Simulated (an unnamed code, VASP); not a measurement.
# Nb16N: VASP beside the unnamed code

Contents of INCAR:

```
SYSTEM = Nb16N
ALGO     = Normal         ! electronic algorithm
EDIFF    = 1E-6           ! SCF threshold, eV
ENCUT    = 520            ! plane-wave cutoff, eV
GGA      = PE             ! functional
ISIF     = 2              ! what is computed and relaxed
ISMEAR   = 1              ! smearing method
KPAR     = 4            
LASPH    = .True.         ! aspherical terms in the spheres
LCHARG   = .True.         ! write CHGCAR
LREAL    = Auto         
LVHAR    = .True.       
LWAVE    = .False.        ! write WAVECAR
NBANDS   = 120            ! bands
NELM     = 60             ! most SCF steps
PREC     = Accurate       ! precision mode
SIGMA    = 0.1            ! smearing width, eV
```

File KPOINTS:

```
k-points
0
Gamma
  5 5 5
  0 0 0
```

The input POSCAR:

```
Nb16N
1.0
    6.6171497900      0.0000000000      0.0000000000
    0.0000000000      6.6171497900      0.0000000000
    0.0000000000      0.0000000000      6.6171497900
Nb N
16 1
Direct
    0.0059012800     -0.0107889100     -0.0006285700
    0.2503541300      0.2501102100      0.2488120300
    0.0042728000     -0.0016741400      0.4994060600
    0.2503548700      0.2501075100      0.7500936800
    0.0007818900      0.4991175200     -0.0005111000
    0.2499324300      0.7596775000      0.2436702500
    0.0210225700      0.5089801800      0.4994690600
    0.2499146300      0.7597304700      0.7552125000
    0.4943322500     -0.0106242700     -0.0006157800
    0.7502495000      0.2400279300      0.2287099500
    0.4960030600     -0.0017139300      0.4994138700
    0.7502366300      0.2400857200      0.7702544600
    0.4996263300      0.4991288100     -0.0005148300
    0.7500363400      0.7508017600      0.2453945000
    0.4796760400      0.5091985000      0.4994778800
    0.7500254800      0.7507944200      0.7534881300
    0.7504226600      0.3744132700      0.4995027500
```

Input for the unnamed code:

```yaml
crystal:
  lattice:
    - [6.61714979, 0.0, 0.0]
    - [0.0, 6.61714979, 0.0]
    - [0.0, 0.0, 6.61714979]
  atoms:
    - { symbol: Nb, position: [0.00590128, -0.01078891, -0.00062857] }
    - { symbol: Nb, position: [0.25035413, 0.25011021, 0.24881203] }
    - { symbol: Nb, position: [0.0042728, -0.00167414, 0.49940606] }
    - { symbol: Nb, position: [0.25035487, 0.25010751, 0.75009368] }
    - { symbol: Nb, position: [0.00078189, 0.49911752, -0.0005111] }
    - { symbol: Nb, position: [0.24993243, 0.7596775, 0.24367025] }
    - { symbol: Nb, position: [0.02102257, 0.50898018, 0.49946906] }
    - { symbol: Nb, position: [0.24991463, 0.75973047, 0.7552125] }
    - { symbol: Nb, position: [0.49433225, -0.01062427, -0.00061578] }
    - { symbol: Nb, position: [0.7502495, 0.24002793, 0.22870995] }
    - { symbol: Nb, position: [0.49600306, -0.00171393, 0.49941387] }
    - { symbol: Nb, position: [0.75023663, 0.24008572, 0.77025446] }
    - { symbol: Nb, position: [0.49962633, 0.49912881, -0.00051483] }
    - { symbol: Nb, position: [0.75003634, 0.75080176, 0.2453945] }
    - { symbol: Nb, position: [0.47967604, 0.5091985, 0.49947788] }
    - { symbol: Nb, position: [0.75002548, 0.75079442, 0.75348813] }
    - { symbol: "N", position: [0.75042266, 0.37441327, 0.49950275] }
basis:
  ecutwfc: 420
  xc_grid: 2
hamiltonian:
  xc: pbe
  pseudopotentials: { kind: paw, paw: { folder: soft_1 } }
kpoints:
  mp_grid: { grid: [5, 5, 5] }
scf:
  occupations: { method: methfessel_paxton, width: 0.1 }
  max_iter: 140
output:
  forces: true
  eigenvalues: true
checkpoint:
  write: "../q0.top.mesh.run"
  compress: false
  write_wavefunctions: false
  write_every: 100000
```

Alike in both runs: task single point; functional PBE; k mesh 5 × 5 × 5; occupations methfessel-paxton of order 1, width 0.1 eV; no spin polarisation.

```csv
,VASP,unnamed code
version,VASP 6.6.1,unnamed code
potentials or method,"VASP PAW PBE potentials, release 64 (Nb_sv, N)",plane-wave PAW DFT
plane-wave cutoff (eV),520,420
valence electrons in the cell,213,213
```

The unnamed code gave:

| Quantity | Value |
| --- | --- |
| rms of the force components (eV/Å) | 0.054 |

Task: Which values does VASP return?

Result: rms of the force components (eV/Å): 0.055.

Atom by atom the forces differ by 0.004 eV/Å (rms over components).

How long it took:

- unnamed code: 18 s of wall time on 8 threads of an Intel Xeon 6975P-C (Granite Rapids), started by `dft run input.yaml --threads 8 --pin off --max-ram 18841MiB --backend cpu --events-out ev --progress --plain --runs-dir out`.

Each run was timed once on a host shared with other jobs, which can slow it. A time includes anything else that the run computed. The unnamed code was a development build. These times show the scale of the cost.
